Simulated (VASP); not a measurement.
# SiPt2N4 (I422) in VASP: a series of runs

SiPt2N4 is run at these levels: PBEsol; tasks: single point, relaxation of cell and atoms.

All numbers are computed with VASP 6.6.1; they aren't measurements. Logs are shortened: lines on timing, memory, paths and dates and some standing lists are left out, and cuts for length are marked.

## 1. The cell of the first run

It takes space group I422 (No. 97, tetragonal). Conventional cell: a = 5.344 Å, b = 5.344 Å, c = 5.152 Å, α = 90.00°, β = 90.00°, γ = 90.00°. Within 3.0 Å of Si (site symmetry 422) lie 8 N at 2.29 Å and 4 Pt at 2.67 Å. Pt (site symmetry 222) has 8 N at 2.13 to 2.45 Å and 2 Pt at 2.58 Å and 2 Si at 2.67 Å within 2.8 Å. N (site symmetry 2) has 4 Pt at 2.13 to 2.45 Å and 2 Si at 2.29 Å and 6 N at 2.60 to 2.69 Å within 2.8 Å.

## 2. Single point, PBEsol

Contents of INCAR:

```
PREC = Accurate
ENCUT = 520
EDIFF = 1E-6
ISMEAR = -1
SIGMA = 0.03
LREAL = False
LASPH = True
NELM = 60
ALGO = Normal
ISIF = 2
LWAVE = False
LCHARG = True
GGA = PS
LELF = True
LVHAR = True
NBANDS = 31
```

Contents of KPOINTS:

```
regular mesh
0
Gamma
  6 6 6
```

Contents of POSCAR:

```
SiPt2N4
1.0
   -2.6719813441      2.6719813441      2.5758351344
    2.6719813441     -2.6719813441      2.5758351344
    2.6719813441      2.6719813441     -2.5758351344
Si Pt N
1 2 4
Direct
    0.0000000000      0.0000000000      0.0000000000
    0.0000000000      0.5000000000      0.5000000000
    0.5000000000      0.0000000000      0.5000000000
    0.0251691435      0.9748308565      0.5000000000
    0.5251691435      0.0251691435      0.0503382870
    0.9748308565      0.4748308565      0.9496617130
    0.4748308565      0.5251691435      0.5000000000
```

Potentials or basis: VASP PAW PBE potentials, release 64 (Si, Pt, N).

Started as:

```console
> cat potpaw_PBE.64/Si/POTCAR potpaw_PBE.64/Pt/POTCAR potpaw_PBE.64/N/POTCAR > POTCAR
> mpirun -np 1 vasp_std > vasp.out
```

OUTCAR:

```text
PREC = Accurate
   ENCUT = 520
   EDIFF = 1E-6
   ISMEAR = -1
   LREAL = False
   LASPH = True
   NELM = 60
   ISIF = 2
   GGA = PS

 ion  position               nearest neighbor table
   1  0.000  0.000  0.000-   5 2.29   7 2.29   4 2.29   5 2.29   6 2.29   4 2.29   6 2.29   7 2.29
                             2 2.67   2 2.67   3 2.67   3 2.67
   2  0.000  0.500  0.500-   4 2.13   7 2.13   6 2.13   5 2.13   5 2.45   6 2.45   4 2.45   7 2.45
                             3 2.58   3 2.58   1 2.67   1 2.67
   3  0.500  0.000  0.500-   4 2.13   7 2.13   6 2.13   5 2.13   7 2.45   5 2.45   4 2.45   6 2.45
                             2 2.58   2 2.58   1 2.67   1 2.67
   4  0.025  0.975  0.500-   2 2.13   3 2.13   1 2.29   1 2.29   2 2.45   3 2.45
   5  0.525  0.025  0.050-   2 2.13   3 2.13   1 2.29   1 2.29   3 2.45   2 2.45
   6  0.975  0.475  0.950-   2 2.13   3 2.13   1 2.29   1 2.29   2 2.45   3 2.45
   7  0.475  0.525  0.500-   2 2.13   3 2.13   1 2.29   1 2.29   3 2.45   2 2.45

  LATTYP: Found a body centered tetragonal cell.
 ALAT       =     5.3439626882
 C/A-ratio  =     0.9640168859

  Lattice vectors:

 A1 = (  -2.6719813441,   2.6719813441,   2.5758351344)
 A2 = (   2.6719813441,  -2.6719813441,   2.5758351344)
 A3 = (   2.6719813441,   2.6719813441,  -2.5758351344)

Analysis of symmetry for initial positions (statically):
=====================================================================
 Subroutine PRICEL returns:
 Original cell was already a primitive cell.

 Routine SETGRP: Setting up the symmetry group for a
 body centered tetragonal supercell.

 Subroutine GETGRP returns: Found  8 space group operations
 (whereof  8 operations were pure point group operations)
 out of a pool of 16 trial point group operations.

The static configuration has the point symmetry D_4 .

Analysis of symmetry for dynamics (positions and initial velocities):
=====================================================================
 Subroutine PRICEL returns:
 Original cell was already a primitive cell.

 Routine SETGRP: Setting up the symmetry group for a
 body centered tetragonal supercell.

 Subroutine GETGRP returns: Found  8 space group operations
 (whereof  8 operations were pure point group operations)
 out of a pool of 16 trial point group operations.

The dynamic configuration has the point symmetry D_4 .

 Subroutine INISYM returns: Found  8 space group operations
 (whereof  8 operations are pure point group operations),
 and found     1 'primitive' translations

----------------------------------------------------------------------------------------

                                     Primitive cell

  volume of cell :      73.5605

  direct lattice vectors                    reciprocal lattice vectors
    -2.671981344  2.671981344  2.575835134     0.000000000  0.187127055  0.194111802
     2.671981344 -2.671981344  2.575835134     0.187127055  0.000000000  0.194111802
     2.671981344  2.671981344 -2.575835134     0.187127055  0.187127055  0.000000000

  length of vectors
     4.573171246  4.573171246  4.573171246     0.269621821  0.269621821  0.264637619

  position of ions in fractional coordinates (direct lattice)
     0.000000000  0.000000000  0.000000000
     0.000000000  0.500000000  0.500000000
     0.500000000  0.000000000  0.500000000
     0.025169144  0.974830856  0.500000000
     0.525169144  0.025169144  0.050338287
     0.974830856  0.474830856  0.949661713
     0.474830856  0.525169144  0.500000000

  ion indices of the primitive-cell ions
   primitive index   ion index
                 1           1
                 2           2
                 3           3
                 4           4
                 5           5
                 6           6
                 7           7

----------------------------------------------------------------------------------------

 KPOINTS: regular mesh

Automatic generation of k-mesh.
 Grid dimensions read from file:
 generate k-points for:    6    6    6

 Generating k-lattice:

  Cartesian coordinates                     Fractional coordinates (reciprocal lattice)
     0.000000000  0.031187843  0.032351967     0.166666667  0.000000000 -0.000000000
     0.031187843  0.000000000  0.032351967     0.000000000  0.166666667 -0.000000000
     0.031187843  0.031187843  0.000000000     0.000000000  0.000000000  0.166666667

  Length of vectors
     0.044936970  0.044936970  0.044106270

  Shift w.r.t. Gamma in fractional coordinates (k-lattice)
     0.000000000  0.000000000  0.000000000

 Subroutine IBZKPT returns following result:
 ===========================================

 Found     30 irreducible k-points:

 Following reciprocal coordinates:
            Coordinates               Weight
  0.000000  0.000000  0.000000      1.000000
  0.166667 -0.000000  0.000000      8.000000
  0.333333 -0.000000  0.000000      8.000000
  0.500000 -0.000000  0.000000      4.000000
  0.166667  0.166667  0.000000      8.000000
  0.333333  0.166667  0.000000     16.000000
[... 16 lines left out ...]
 -0.333333 -0.333333  0.166667      8.000000
 -0.166667 -0.333333  0.166667      8.000000
 [... further k-points ...]
   k-points           NKPTS =     30   k-points in BZ     NKDIM =     30   number of bands    NBANDS=     31
   number of dos      NEDOS =    301   number of ions     NIONS =      7
   total plane-waves  NPLWV =  46656
   dimension x,y,z NGX =    36 NGY =   36 NGZ =   36
   dimension x,y,z NGXF=    72 NGYF=   72 NGZF=   72
   ions per type =               1   2   4
   NGX,Y,Z   is equivalent  to a cutoff of  13.09, 13.09, 13.09 a.u.
   NGXF,Y,Z  is equivalent  to a cutoff of  26.17, 26.17, 26.17 a.u.
 SYSTEM =  unknown system
   PREC   = accura    normal or accurate (medium, high low for compatibility)
   ISTART =      0    job   : 0-new  1-cont  2-samecut
   ICHARG =      2    charge: 1-file 2-atom 10-const
   ISPIN  =      1    spin polarized calculation?
   LNONCOLLINEAR =      F non collinear calculations
   LSORBIT =      F    spin-orbit coupling
   LASPH  =      T    aspherical Exc in radial PAW
   ENCUT  =  520.0 eV  38.22 Ry    6.18 a.u.   8.50  8.50  8.50*2*pi/ulx,y,z
   NELM   =     60;   NELMIN=  2; NELMDL= -5     # of ELM steps
   EDIFF  = 0.1E-05   stopping-criterion for ELM
   LREAL  =      F    real-space projection
   EDIFFG = 0.1E-04   stopping-criterion for IOM
   NSW    =      0    number of steps for IOM
   IBRION =     -1    ionic relax: 0-MD 1-quasi-New 2-CG
   NFREE  =      0    steps in history (QN), initial steepest desc. (CG)
   ISIF   =      2    stress and relaxation
   ISYM   =      2    0-nonsym 1-usesym 2-fastsym
   POTIM  = 0.5000    time-step for ionic-motion
   TEBEG  =    0.0;   TEEND  =   0.0 temperature during run
   PSTRESS=    0.0 pullay stress
   NELECT =      44.0000    total number of electrons
   NUPDOWN=      -1.0000    fix difference up-down
   EMIN   =  10.00;   EMAX   =-10.00  energy-range for DOS
   EFERMI =   0.00;   METHOD = LEGACY
   ISMEAR =    -1;   SIGMA  =   0.03  broadening in eV -4-tet -1-fermi 0-gaus
   EFERMI_NEDOS =   21; number of points for ismear=-14 and -15
   IALGO  =     38    algorithm
   IMIX   =      4    mixing-type and parameters
     AMIX     =   0.40;   BMIX     =  1.00
     AMIX_MAG =   1.60;   BMIX_MAG =  1.00
  volume/ion in A,a.u.               =      10.51        70.92
  Fermi-wavevector in a.u.,A,eV,Ry     =   1.379359  2.606611 25.886883  1.902632
  Thomas-Fermi vector in A             =   2.504336
   LORBIT       =      0    0 simple, 1 ext, 2 COOP (PROOUT), +10 PAW based schemes
   GGA     = PS    functional components
   LHFCALC =     F    Hartree Fock is set to
   AEXX    =    0.0000 exact exchange contribution
   IVDW    =     0    specifies the selected vdW correction
   LEPSILON=     F    determine dielectric tensor
   LRPA    =     F    only Hartree local field effects (RPA)
 non-spin polarized calculation
  energy-cutoff  :      520.00
  volume of cell :       73.56
 maximum number of plane-waves:      1997
 NGX is ok and might be reduce to    36

 number of electron      44.0000000 magnetization

 Free energy of the ion-electron system (eV)
  ---------------------------------------------------
  ext. energy  EPLUGINS =         0.00000000
  ---------------------------------------------------
  free energy    TOTEN  =       -43.09614678 eV

  energy without entropy =      -43.08767338  energy(sigma->0) =      -43.09191008

 E-fermi :   8.8853     XC(G=0): -12.6249

 val. band max:        8.8680508617   @ k =  -0.1667   0.1667   0.0000
 cond. band min:       8.8888820403   @ k =   0.5000  -0.0000   0.0000
 fundamental gap:      0.0208311785
 Fermi energy:         8.8853323690

 k-point     1 :       0.0000    0.0000    0.0000
  band No.  band energies     occupation
      1      -8.7904      2.00000
      2      -5.6186      2.00000
      3      -5.5559      2.00000
      4      -5.5559      2.00000
      5       0.9136      2.00000
      6       1.8834      2.00000
[... 23 lines left out ...]
     30      16.4739      0.00000
     31      16.4825      0.00000

 k-point     2 :       0.1667   -0.0000    0.0000
  band No.  band energies     occupation
      1      -8.5495      2.00000
      2      -5.6699      2.00000
      3      -5.5811      2.00000
      4      -5.5270      2.00000
      5       0.6440      2.00000
      6       1.6671      2.00000
[... 23 lines left out ...]
     30      15.5376      0.00000
     31      16.1909      0.00000

 k-point     3 :       0.3333   -0.0000    0.0000
  band No.  band energies     occupation
      1      -7.8814      2.00000
      2      -6.0891      2.00000
      3      -5.5557      2.00000
      4      -5.4527      2.00000
      5       0.2459      2.00000
      6       1.0875      2.00000
[... 703 lines left out ...]
     30      15.4042      0.00000
     31      16.3719      0.00000

 k-point    24 :      -0.1667   -0.3333    0.1667
  band No.  band energies     occupation
      1      -7.6179      2.00000
      2      -6.0784      2.00000
      3      -5.8649      2.00000
      4      -5.0102      2.00000
      5      -0.4829      2.00000
      6       0.8482      2.00000
[... 23 lines left out ...]
     30      15.1504      0.00000
     31      15.4623      0.00000

 [... further k-points ...]

------------------------ aborting loop because EDIFF is reached ----------------------------------------

  FORCE on cell =-STRESS in cart. coord.  units (eV):
  Direction    XX          YY          ZZ          XY          YZ          ZX
  --------------------------------------------------------------------------------------
  -------------------------------------------------------------------------------------
  Total        0.0239581      0.0239581      0.0024174      0.0000000     -0.0000000      0.0000000
  in kB        0.5218170      0.5218170      0.0526514      0.0000000     -0.0000000      0.0000000
  external PRESSURE =       0.3654285 kB  Pullay stress =       0.0000000 kB

 VOLUME and BASIS-vectors are now :
 -----------------------------------------------------------------------------
  energy-cutoff  :      520.00
  volume of cell :       73.56
      direct lattice vectors                 reciprocal lattice vectors
    -2.671981344  2.671981344  2.575835134     0.000000000  0.187127055  0.194111802
     2.671981344 -2.671981344  2.575835134     0.187127055  0.000000000  0.194111802
     2.671981344  2.671981344 -2.575835134     0.187127055  0.187127055  0.000000000

 POSITION                                       TOTAL-FORCE (eV/Angst)
 -----------------------------------------------------------------------------------
      0.00000      0.00000      0.00000        -0.000000     -0.000000     -0.000000
      2.67198      0.00000      0.00000         0.000000     -0.000000     -0.000000
      0.00000      2.67198      0.00000         0.000000     -0.000000     -0.000000
      3.87347     -1.20149      1.28792         0.023832     -0.023832     -0.000000
     -1.20149      1.47049      1.28792        -0.023832     -0.023832     -0.000000
      1.20149      3.87347      1.28792         0.023832      0.023832      0.000000
      1.47049      1.20149      1.28792        -0.023832      0.023832      0.000000
 -----------------------------------------------------------------------------------
    total drift:                                0.000000     -0.000000     -0.000000

  FREE ENERGIE OF THE ION-ELECTRON SYSTEM (eV)
  ---------------------------------------------------
  free  energy   TOTEN  =       -43.0961467802 eV

  energy  without entropy=      -43.0876733815  energy(sigma->0) =      -43.09191008
```

Run time: 69 s. Hardware: 1 thread of Intel Xeon Platinum 8259CL at 2.50GHz (Skylake/Cascade Lake), shared host; peak memory 0.24 GiB.

Results:

```yaml
Free_energy: -43.0961 eV
Pressure: 0.0 GPa
Largest_force: 0.034 eV/Å
Band_gap_on_the_k_mesh: zero (bands 22 and 23 overlap by 2.39 eV)
```

Forces in eV/Å, atoms in the order of the input:
```
Si   0.000  0.000  0.000
Pt   0.000  0.000  0.000
Pt   0.000  0.000  0.000
N    0.024 -0.024  0.000
N   -0.024 -0.024  0.000
N    0.024  0.024  0.000
N   -0.024  0.024  0.000
```

Levels at points of the mesh, in eV from the Fermi level:
```
           k point  band 19  band 20  band 21  band 22  band 23  band 24  band 25  band 26
(0.00, 0.00, 0.00)    -2.38    -1.57    -1.34    -0.73    -0.73    -0.33    -0.13     0.14
(0.50, 0.00, 0.00)    -1.85    -1.80    -1.03    -0.86    -0.64     0.00     1.28     2.69
(0.50, 0.50, 0.00)    -2.28    -1.78    -0.41    -0.39     0.23     1.09     1.13     2.14
(0.50, 0.50, 0.50)    -0.45     0.55     1.67     1.67     2.01     2.21     2.78     2.78
```

Caveat: the PAW data sets were made with another functional, which shifts forces and pressure a little; spin-orbit coupling is left out, which moves the levels of the heavy elements.

## 3. Relaxation of cell and atoms, PBEsol

This run uses another cell than the first one, of 10.09 Å³/atom.

Contents of INCAR:

```
SYSTEM = SiPt2N4
PREC     = Accurate       ! precision mode
ENCUT    = 600            ! plane-wave cutoff, eV
EDIFF    = 1E-7           ! SCF threshold, eV
ISMEAR   = -1             ! smearing method
SIGMA    = 0.03           ! smearing width, eV
LREAL    = .FALSE.        ! projectors in reciprocal space
LASPH    = .TRUE.         ! aspherical terms in the spheres
NELM     = 80             ! most SCF steps
ALGO     = Normal         ! electronic algorithm
ISIF     = 3              ! what is computed and relaxed
LWAVE    = .FALSE.        ! write WAVECAR
LCHARG   = .FALSE.        ! write CHGCAR
GGA      = PS             ! functional
IBRION   = 2              ! ionic algorithm
NSW      = 100            ! ionic steps
EDIFFG   = -0.01          ! ionic threshold
```

Contents of KPOINTS:

```
Automatic mesh
0
G
  6 6 6
  0 0 0
```

Contents of POSCAR:

```
SiPt2N4
1.0
   -2.8061008700      2.8061008700      2.2427109900
    2.8061008700     -2.8061008700      2.2427109900
    2.8061008700      2.8061008700     -2.2427109900
Si Pt N
1 2 4
Direct
    0.0000000000      0.0000000000      0.0000000000
    0.0000000000      0.5000000000      0.5000000000
    0.5000000000      0.0000000000      0.5000000000
    0.0794715300      0.9205284600      0.5000000000
    0.5794715300      0.0794715300      0.1589430700
    0.9205284600      0.4205284700      0.8410569300
    0.4205284700      0.5794715300      0.5000000000
```

Potentials or basis: VASP PAW PBE potentials, release 64 (Si, Pt, N).

Started as:

```console
> cat potpaw_PBE.64/Si/POTCAR potpaw_PBE.64/Pt/POTCAR potpaw_PBE.64/N/POTCAR > POTCAR
> mpirun -np 1 vasp_std > vasp.out
```

Wall time 17 min (1 thread of Intel Xeon Platinum 8259CL at 2.50GHz (Skylake/Cascade Lake), shared host); peak memory 0.27 GiB.

Results (log left out):

```
Free energy                           : -42.9643 eV
Relaxed volume                        : 11.83 Å³/atom
Relaxed cell                          : a = 4.760 Å, b = 4.760 Å, c = 4.760 Å, α = 107.86°, β = 107.86°, γ = 112.75°
Space group after relaxing (to 0.1 Å) : I422 (No. 97)
Pressure after relaxing               : 0.0 GPa
Band gap on the k mesh                : zero (bands 22 and 23 overlap by 1.32 eV)
```

Forces on the atoms (eV/Å):
```
Si   0.000  0.000  0.000
Pt   0.000  0.000  0.000
Pt   0.000  0.000  0.000
N    0.002 -0.002  0.000
N   -0.002 -0.002  0.000
N    0.002  0.002  0.000
N   -0.002  0.002  0.000
```

Final structure:
```yaml
crystal:
  lattice:
    - [-2.80262, 2.80262, 2.63596]
    - [2.80262, -2.80262, 2.63596]
    - [2.80262, 2.80262, -2.63596]
  atoms:
    - { symbol: Si, position: [0.00000, 0.00000, 0.00000] }
    - { symbol: Pt, position: [0.00000, 0.50000, 0.50000] }
    - { symbol: Pt, position: [0.50000, 0.00000, 0.50000] }
    - { symbol: N, position: [0.05677, 0.94323, 0.50000] }
    - { symbol: N, position: [0.55677, 0.05677, 0.11354] }
    - { symbol: N, position: [0.94323, 0.44323, 0.88646] }
    - { symbol: N, position: [0.44323, 0.55677, 0.50000] }
```

Levels at points of the mesh, in eV from the Fermi level:
| k point | band 19 | band 20 | band 21 | band 22 | band 23 | band 24 | band 25 | band 26 |
| --- | --- | --- | --- | --- | --- | --- | --- | --- |
| (0.00, 0.00, 0.00) | -2.34 | -2.34 | -2.28 | -0.60 | -0.53 | 0.25 | 0.25 | 0.83 |
| (0.50, 0.00, 0.00) | -2.05 | -1.75 | -0.49 | -0.43 | 0.17 | 0.23 | 0.62 | 1.97 |
| (0.50, 0.50, 0.00) | -2.12 | -1.37 | -0.64 | -0.39 | -0.11 | 0.16 | 1.26 | 1.30 |
| (0.50, 0.50, 0.50) | -1.12 | -0.54 | -0.50 | 0.79 | 0.79 | 1.88 | 2.19 | 2.19 |

Caveat: the volume moved by over 15 % at a fixed basis, so the end points are rough; the PAW data sets were made with another functional, which shifts forces and pressure a little; spin-orbit coupling is left out, which moves the levels of the heavy elements.

The gap in the log of VASP goes by the Fermi energy; the results here count the filled bands.